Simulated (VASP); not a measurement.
# CdTe (F-43m) in VASP: notebook

The runs below take CdTe through single point, with PBE.

Program: VASP 6.6.1. These are calculated values, not measurements. Logs are shortened: lines on timing, memory, paths and dates and some standing lists are left out, and cuts for length are marked.

### 1 The cell of the first run

The structure is cubic, space group F-43m (No. 216). The conventional cell has a = 6.619 Å, b = 6.619 Å, c = 6.619 Å, α = 90.00°, β = 90.00°, γ = 90.00°. Within 3.8 Å of Cd (site symmetry -43m) lie 4 Te at 2.87 Å. Te (site symmetry -43m) has 4 Cd at 2.87 Å within 3.8 Å.

### 2 Single point, PBE

Contents of INCAR:

```
SYSTEM = CdTe
  ALGO = Normal
  EDIFF = 1E-6
  ENCUT = 500
  GGA = PE
  GGA_COMPAT = .False.
  ISIF = 2
  ISMEAR = 0
  LASPH = .True.
  LCHARG = .False.
  LREAL = .False.
  LWAVE = .False.
  NBANDS = 16
  NELM = 120
  PREC = Accurate
  SIGMA = 0.02
```

Contents of KPOINTS:

```
k-points
0
Gamma
  10 10 10
  0 0 0
```

Contents of POSCAR:

```
CdTe
1.0
    0.0000000000      3.3094718624      3.3094718624
    3.3094718624      0.0000000000      3.3094718624
    3.3094718624      3.3094718624      0.0000000000
Cd Te
1 1
Direct
    0.0000000000      0.0000000000      0.0000000000
    0.2500000000      0.2500000000      0.2500000000
```

Potentials or basis: VASP PAW PBE potentials, release 64 (Cd, Te).

Started as:

```console
$ cat potpaw_PBE.64/Cd/POTCAR potpaw_PBE.64/Te/POTCAR > POTCAR
$ mpirun -np 1 vasp_std > vasp.out
```

OUTCAR:

```text
SYSTEM = CdTe
   EDIFF = 1E-6
   ENCUT = 500
   GGA = PE
   ISIF = 2
   ISMEAR = 0
   LASPH = .True.
   LREAL = .False.
   NELM = 120
   PREC = Accurate

 ion  position               nearest neighbor table
   1  0.000  0.000  0.000-   2 2.87   2 2.87   2 2.87   2 2.87
   2  0.250  0.250  0.250-   1 2.87   1 2.87   1 2.87   1 2.87

  LATTYP: Found a face centered cubic cell.
 ALAT       =     6.6189437248

  Lattice vectors:

 A1 = (   0.0000000000,   3.3094718624,   3.3094718624)
 A2 = (   3.3094718624,   0.0000000000,   3.3094718624)
 A3 = (   3.3094718624,   3.3094718624,   0.0000000000)

Analysis of symmetry for initial positions (statically):
=====================================================================
 Subroutine PRICEL returns:
 Original cell was already a primitive cell.

 Routine SETGRP: Setting up the symmetry group for a
 face centered cubic supercell.

 Subroutine GETGRP returns: Found 24 space group operations
 (whereof 24 operations were pure point group operations)
 out of a pool of 48 trial point group operations.

The static configuration has the point symmetry T_d .

Analysis of symmetry for dynamics (positions and initial velocities):
=====================================================================
 Subroutine PRICEL returns:
 Original cell was already a primitive cell.

 Routine SETGRP: Setting up the symmetry group for a
 face centered cubic supercell.

 Subroutine GETGRP returns: Found 24 space group operations
 (whereof 24 operations were pure point group operations)
 out of a pool of 48 trial point group operations.

The dynamic configuration has the point symmetry T_d .

 Subroutine INISYM returns: Found 24 space group operations
 (whereof 24 operations are pure point group operations),
 and found     1 'primitive' translations

----------------------------------------------------------------------------------------

                                     Primitive cell

  volume of cell :      72.4947

  direct lattice vectors                    reciprocal lattice vectors
     0.000000000  3.309471862  3.309471862    -0.151081508  0.151081508  0.151081508
     3.309471862  0.000000000  3.309471862     0.151081508 -0.151081508  0.151081508
     3.309471862  3.309471862  0.000000000     0.151081508  0.151081508 -0.151081508

  length of vectors
     4.680299992  4.680299992  4.680299992     0.261680848  0.261680848  0.261680848

  position of ions in fractional coordinates (direct lattice)
     0.000000000  0.000000000  0.000000000
     0.250000000  0.250000000  0.250000000

  ion indices of the primitive-cell ions
   primitive index   ion index
                 1           1
                 2           2

----------------------------------------------------------------------------------------

 KPOINTS: k-points

Automatic generation of k-mesh.
 Grid dimensions read from file:
 generate k-points for:   10   10   10

 Generating k-lattice:

  Cartesian coordinates                     Fractional coordinates (reciprocal lattice)
    -0.015108151  0.015108151  0.015108151     0.100000000  0.000000000  0.000000000
     0.015108151 -0.015108151  0.015108151     0.000000000  0.100000000  0.000000000
     0.015108151  0.015108151 -0.015108151     0.000000000  0.000000000  0.100000000

  Length of vectors
     0.026168085  0.026168085  0.026168085

  Shift w.r.t. Gamma in fractional coordinates (k-lattice)
     0.000000000  0.000000000  0.000000000

 Subroutine IBZKPT returns following result:
 ===========================================

 Found     47 irreducible k-points:

 Following reciprocal coordinates:
            Coordinates               Weight
  0.000000  0.000000  0.000000      1.000000
  0.100000  0.000000  0.000000      8.000000
  0.200000  0.000000  0.000000      8.000000
  0.300000  0.000000  0.000000      8.000000
  0.400000  0.000000  0.000000      8.000000
  0.500000  0.000000  0.000000      4.000000
[... 16 lines left out ...]
  0.300000  0.300000  0.000000      6.000000
  0.400000  0.300000  0.000000     24.000000
 [... further k-points ...]
   k-points           NKPTS =     47   k-points in BZ     NKDIM =     47   number of bands    NBANDS=     16
   number of dos      NEDOS =    301   number of ions     NIONS =      2
   total plane-waves  NPLWV =  46656
   dimension x,y,z NGX =    36 NGY =   36 NGZ =   36
   dimension x,y,z NGXF=    72 NGYF=   72 NGZF=   72
   ions per type =               1   1
   NGX,Y,Z   is equivalent  to a cutoff of  12.79, 12.79, 12.79 a.u.
   NGXF,Y,Z  is equivalent  to a cutoff of  25.57, 25.57, 25.57 a.u.
 SYSTEM =  CdTe
   PREC   = accura    normal or accurate (medium, high low for compatibility)
   ISTART =      0    job   : 0-new  1-cont  2-samecut
   ICHARG =      2    charge: 1-file 2-atom 10-const
   ISPIN  =      1    spin polarized calculation?
   LNONCOLLINEAR =      F non collinear calculations
   LSORBIT =      F    spin-orbit coupling
   LASPH  =      T    aspherical Exc in radial PAW
   ENCUT  =  500.0 eV  36.75 Ry    6.06 a.u.   8.53  8.53  8.53*2*pi/ulx,y,z
   NELM   =    120;   NELMIN=  2; NELMDL= -5     # of ELM steps
   EDIFF  = 0.1E-05   stopping-criterion for ELM
   LREAL  =      F    real-space projection
   EDIFFG = 0.1E-04   stopping-criterion for IOM
   NSW    =      0    number of steps for IOM
   IBRION =     -1    ionic relax: 0-MD 1-quasi-New 2-CG
   NFREE  =      0    steps in history (QN), initial steepest desc. (CG)
   ISIF   =      2    stress and relaxation
   ISYM   =      2    0-nonsym 1-usesym 2-fastsym
   POTIM  = 0.5000    time-step for ionic-motion
   TEBEG  =    0.0;   TEEND  =   0.0 temperature during run
   PSTRESS=    0.0 pullay stress
   NELECT =      18.0000    total number of electrons
   NUPDOWN=      -1.0000    fix difference up-down
   EMIN   =  10.00;   EMAX   =-10.00  energy-range for DOS
   EFERMI =   0.00;   METHOD = LEGACY
   ISMEAR =     0;   SIGMA  =   0.02  broadening in eV -4-tet -1-fermi 0-gaus
   EFERMI_NEDOS =   21; number of points for ismear=-14 and -15
   IALGO  =     38    algorithm
   IMIX   =      4    mixing-type and parameters
     AMIX     =   0.40;   BMIX     =  1.00
     AMIX_MAG =   1.60;   BMIX_MAG =  1.00
  volume/ion in A,a.u.               =      36.25       244.61
  Fermi-wavevector in a.u.,A,eV,Ry     =   1.028956  1.944446 14.405186  1.058751
  Thomas-Fermi vector in A             =   2.162979
   LORBIT       =      0    0 simple, 1 ext, 2 COOP (PROOUT), +10 PAW based schemes
   GGA     = PE    functional components
   LHFCALC =     F    Hartree Fock is set to
   AEXX    =    0.0000 exact exchange contribution
   IVDW    =     0    specifies the selected vdW correction
   LEPSILON=     F    determine dielectric tensor
   LRPA    =     F    only Hartree local field effects (RPA)
 non-spin polarized calculation
 Gauss-broadening in eV      SIGMA  =   0.02
  energy-cutoff  :      500.00
  volume of cell :       72.49
 maximum number of plane-waves:      1856
 NGX is ok and might be reduce to    36

 number of electron      18.0000006 magnetization

 Free energy of the ion-electron system (eV)
  ---------------------------------------------------
  ext. energy  EPLUGINS =         0.00000000
  ---------------------------------------------------
  free energy    TOTEN  =        -4.81279304 eV

  energy without entropy =       -4.81279304  energy(sigma->0) =       -4.81279304

 E-fermi :   1.9028     XC(G=0):  -8.3080

 val. band max:        1.7935928310   @ k =   0.0000   0.0000   0.0000
 cond. band min:       2.3758458866   @ k =   0.0000   0.0000   0.0000
 fundamental gap:      0.5822530556
 Fermi energy:         1.9027954922

 k-point     1 :       0.0000    0.0000    0.0000
  band No.  band energies     occupation
      1      -9.0388      2.00000
      2      -6.2938      2.00000
      3      -6.2938      2.00000
      4      -6.2938      2.00000
      5      -6.0772      2.00000
      6      -6.0772      2.00000
[... 8 lines left out ...]
     15      11.0402      0.00000
     16      11.0402      0.00000

 k-point     2 :       0.1000    0.0000    0.0000
  band No.  band energies     occupation
      1      -9.0061      2.00000
      2      -6.2878      2.00000
      3      -6.2878      2.00000
      4      -6.2669      2.00000
      5      -6.0777      2.00000
      6      -6.0777      2.00000
[... 8 lines left out ...]
     15      10.5321      0.00000
     16      10.5321      0.00000

 k-point     3 :       0.2000    0.0000    0.0000
  band No.  band energies     occupation
      1      -8.9204      2.00000
      2      -6.2728      2.00000
      3      -6.2728      2.00000
      4      -6.1811      2.00000
      5      -6.0779      2.00000
      6      -6.0779      2.00000
[... 8 lines left out ...]
     15      10.1690      0.00000
     16      10.2004      0.00000

 k-point     4 :       0.3000    0.0000    0.0000
  band No.  band energies     occupation
      1      -8.8149      2.00000
      2      -6.2562      2.00000
      3      -6.2562      2.00000
      4      -6.0759      2.00000
      5      -6.0759      2.00000
      6      -6.0330      2.00000
[... 8 lines left out ...]
     15      10.3904      0.00000
     16      10.3904      0.00000
[... 324 lines left out ...]
 k-point    22 :      -0.2000    0.2000    0.0000
  band No.  band energies     occupation
      1      -8.7796      2.00000
      2      -6.2483      2.00000
      3      -6.2378      2.00000
      4      -6.0851      2.00000
      5      -6.0842      2.00000
      6      -5.9799      2.00000
[... 8 lines left out ...]
     15      11.2036      0.00000
     16      11.8662      0.00000

 k-point    23 :       0.3000    0.3000    0.0000
  band No.  band energies     occupation
      1      -8.7435      2.00000
      2      -6.2090      2.00000
      3      -6.2090      2.00000
      4      -6.1426      2.00000
      5      -6.0604      2.00000
      6      -5.9645      2.00000
[... 8 lines left out ...]
     15      11.7826      0.00000
     16      13.0198      0.00000

 k-point    24 :       0.4000    0.3000    0.0000
  band No.  band energies     occupation
      1      -8.6788      2.00000
      2      -6.1984      2.00000
      3      -6.1923      2.00000
      4      -6.1362      2.00000
      5      -6.0581      2.00000
      6      -5.8415      2.00000
[... 8 lines left out ...]
     15      12.1617      0.00000
     16      13.2131      0.00000

 [... further k-points ...]

------------------------ aborting loop because EDIFF is reached ----------------------------------------

  FORCE on cell =-STRESS in cart. coord.  units (eV):
  Direction    XX          YY          ZZ          XY          YZ          ZX
  --------------------------------------------------------------------------------------
  -------------------------------------------------------------------------------------
  Total        0.0457095      0.0457095      0.0457095     -0.0000000     -0.0000000     -0.0000000
  in kB        1.0102082      1.0102082      1.0102082     -0.0000000     -0.0000000     -0.0000000
  external PRESSURE =       1.0102082 kB  Pullay stress =       0.0000000 kB

 VOLUME and BASIS-vectors are now :
 -----------------------------------------------------------------------------
  energy-cutoff  :      500.00
  volume of cell :       72.49
      direct lattice vectors                 reciprocal lattice vectors
     0.000000000  3.309471862  3.309471862    -0.151081508  0.151081508  0.151081508
     3.309471862  0.000000000  3.309471862     0.151081508 -0.151081508  0.151081508
     3.309471862  3.309471862  0.000000000     0.151081508  0.151081508 -0.151081508

 POSITION                                       TOTAL-FORCE (eV/Angst)
 -----------------------------------------------------------------------------------
      0.00000      0.00000      0.00000        -0.000000     -0.000000     -0.000000
      1.65474      1.65474      1.65474         0.000000      0.000000      0.000000
 -----------------------------------------------------------------------------------
    total drift:                               -0.000000     -0.000000     -0.000000

  FREE ENERGIE OF THE ION-ELECTRON SYSTEM (eV)
  ---------------------------------------------------
  free  energy   TOTEN  =        -4.8127930377 eV

  energy  without entropy=       -4.8127930377  energy(sigma->0) =       -4.81279304
```

Wall time 57 s (1 thread of Intel Xeon (Emerald Rapids), shared host); peak memory 0.23 GiB.

Results:

| Item | Value |
| --- | --- |
| Free energy | -4.8128 eV |
| Pressure | 0.1 GPa |
| Band gap on the k mesh | 0.58 eV |

Caveat: semilocal functionals underestimate gaps, and a narrow one can read as zero; spin-orbit coupling is left out, which moves the levels of the heavy elements.

### 3 Single point, PBE

Contents of INCAR:

```
SYSTEM = CdTe
PREC     = Accurate       ! precision mode
ENCUT    = 500            ! plane-wave cutoff, eV
EDIFF    = 1E-6           ! SCF threshold, eV
ISMEAR   = 0              ! smearing method
SIGMA    = 0.02           ! smearing width, eV
LREAL    = .FALSE.        ! projectors in reciprocal space
LASPH    = .TRUE.         ! aspherical terms in the spheres
NELM     = 120            ! most SCF steps
ALGO     = Normal         ! electronic algorithm
ISIF     = 2              ! what is computed and relaxed
LWAVE    = .FALSE.        ! write WAVECAR
LCHARG   = .FALSE.        ! write CHGCAR
GGA      = PE             ! functional
NBANDS   = 16             ! bands
GGA_COMPAT= .FALSE.
```

Contents of KPOINTS:

```
Automatic mesh
0
G
  8 8 8
  0 0 0
```

POSCAR is that of step 2.

Potentials or basis: VASP PAW PBE potentials, release 64 (Cd, Te).

Started as:

```console
$ cat potpaw_PBE.64/Cd/POTCAR potpaw_PBE.64/Te/POTCAR > POTCAR
$ mpirun -np 1 vasp_std > vasp.out
```

OUTCAR:

```text
SYSTEM = CdTe
   PREC = Accurate
   ENCUT = 500
   EDIFF = 1E-6
   ISMEAR = 0
   LREAL = .FALSE.
   LASPH = .TRUE.
   NELM = 120
   ISIF = 2
   GGA = PE

 ion  position               nearest neighbor table
   1  0.000  0.000  0.000-   2 2.87   2 2.87   2 2.87   2 2.87
   2  0.250  0.250  0.250-   1 2.87   1 2.87   1 2.87   1 2.87

  LATTYP: Found a face centered cubic cell.
 ALAT       =     6.6189437248

  Lattice vectors:

 A1 = (   0.0000000000,   3.3094718624,   3.3094718624)
 A2 = (   3.3094718624,   0.0000000000,   3.3094718624)
 A3 = (   3.3094718624,   3.3094718624,   0.0000000000)

Analysis of symmetry for initial positions (statically):
=====================================================================
 Subroutine PRICEL returns:
 Original cell was already a primitive cell.

 Routine SETGRP: Setting up the symmetry group for a
 face centered cubic supercell.

 Subroutine GETGRP returns: Found 24 space group operations
 (whereof 24 operations were pure point group operations)
 out of a pool of 48 trial point group operations.

The static configuration has the point symmetry T_d .

Analysis of symmetry for dynamics (positions and initial velocities):
[... 163 lines left out ...]
 cond. band min:       2.3760972832   @ k =   0.0000   0.0000   0.0000
 fundamental gap:      0.5818686673
 Fermi energy:         1.8980177656

 k-point     1 :       0.0000    0.0000    0.0000
  band No.  band energies     occupation
      1      -9.0380      2.00000
      2      -6.2941      2.00000
      3      -6.2941      2.00000
      4      -6.2941      2.00000
      5      -6.0775      2.00000
      6      -6.0775      2.00000
[... 433 lines left out ...]
      3      -6.2104      2.00000
      4      -6.0894      2.00000
      5      -6.0725      2.00000
      6      -5.6934      2.00000
[... 8 lines left out ...]
     15      11.8030      0.00000
     16      12.2352      0.00000

 [... further k-points ...]

------------------------ aborting loop because EDIFF is reached ----------------------------------------

  FORCE on cell =-STRESS in cart. coord.  units (eV):
  Direction    XX          YY          ZZ          XY          YZ          ZX
  --------------------------------------------------------------------------------------
  -------------------------------------------------------------------------------------
  Total        0.0459959      0.0459959      0.0459959      0.0000000      0.0000000      0.0000000
  in kB        1.0165376      1.0165376      1.0165376      0.0000000      0.0000000      0.0000000
  external PRESSURE =       1.0165376 kB  Pullay stress =       0.0000000 kB

 VOLUME and BASIS-vectors are now :
 -----------------------------------------------------------------------------
  energy-cutoff  :      500.00
  volume of cell :       72.49
      direct lattice vectors                 reciprocal lattice vectors
     0.000000000  3.309471862  3.309471862    -0.151081508  0.151081508  0.151081508
     3.309471862  0.000000000  3.309471862     0.151081508 -0.151081508  0.151081508
     3.309471862  3.309471862  0.000000000     0.151081508  0.151081508 -0.151081508

 POSITION                                       TOTAL-FORCE (eV/Angst)
 -----------------------------------------------------------------------------------
      0.00000      0.00000      0.00000         0.000000      0.000000      0.000000
      1.65474      1.65474      1.65474        -0.000000     -0.000000     -0.000000
 -----------------------------------------------------------------------------------
    total drift:                               -0.000000     -0.000000     -0.000000

  FREE ENERGIE OF THE ION-ELECTRON SYSTEM (eV)
  ---------------------------------------------------
  free  energy   TOTEN  =        -4.8120510451 eV

  energy  without entropy=       -4.8120510451  energy(sigma->0) =       -4.81205105
```

OSZICAR:

```text
N       E                     dE             d eps       ncg     rms          rms(c)
DAV:   1     0.954131466437E+02    0.95413E+02   -0.80423E+03   944   0.936E+02
DAV:   2    -0.165267939854E+01   -0.97066E+02   -0.92839E+02  1120   0.229E+02
DAV:   3    -0.501391397338E+01   -0.33612E+01   -0.33574E+01  1120   0.443E+01
DAV:   4    -0.504664701958E+01   -0.32733E-01   -0.32732E-01  1384   0.376E+00
DAV:   5    -0.504672175989E+01   -0.74740E-04   -0.74740E-04  1208   0.174E-01    0.493E+00
DAV:   6    -0.482556339984E+01    0.22116E+00   -0.37832E-01  1104   0.697E+00    0.413E+00
DAV:   7    -0.481064450092E+01    0.14919E-01   -0.10178E-01  1104   0.202E+00    0.163E+00
DAV:   8    -0.481160364625E+01   -0.95915E-03   -0.97234E-03  1008   0.110E+00    0.440E-01
DAV:   9    -0.481195502729E+01   -0.35138E-03   -0.97687E-04  1064   0.310E-01    0.937E-02
DAV:  10    -0.481200929787E+01   -0.54271E-04   -0.10697E-04  1176   0.100E-01    0.543E-02
DAV:  11    -0.481205192505E+01   -0.42627E-04   -0.81434E-05  1048   0.528E-02    0.365E-02
DAV:  12    -0.481205104506E+01    0.87999E-06   -0.31075E-06  1120   0.127E-02
   1 F= -.48120510E+01 E0= -.48120510E+01  d E =-.133209E-15
```

Wall time 39 s (1 thread of Intel Xeon (Emerald Rapids), shared host); peak memory 0.22 GiB.

What came out:

```
Free energy            : -4.8121 eV
Pressure               : 0.1 GPa
Band gap on the k mesh : 0.58 eV
```

Levels at points of the mesh, in eV from the valence-band top:
```
           k point  band 7  band 8  band 9  band 10  band 11  band 12
(0.00, 0.00, 0.00)    0.00    0.00    0.00     0.58     4.64     4.64
(0.50, 0.00, 0.00)   -4.08   -0.69   -0.69     1.75     5.21     5.21
(0.50, 0.50, 0.00)   -4.01   -1.66   -1.66     2.67     2.74     8.51
```

Caveat: semilocal functionals underestimate gaps, and a narrow one can read as zero; spin-orbit coupling is left out, which moves the levels of the heavy elements.
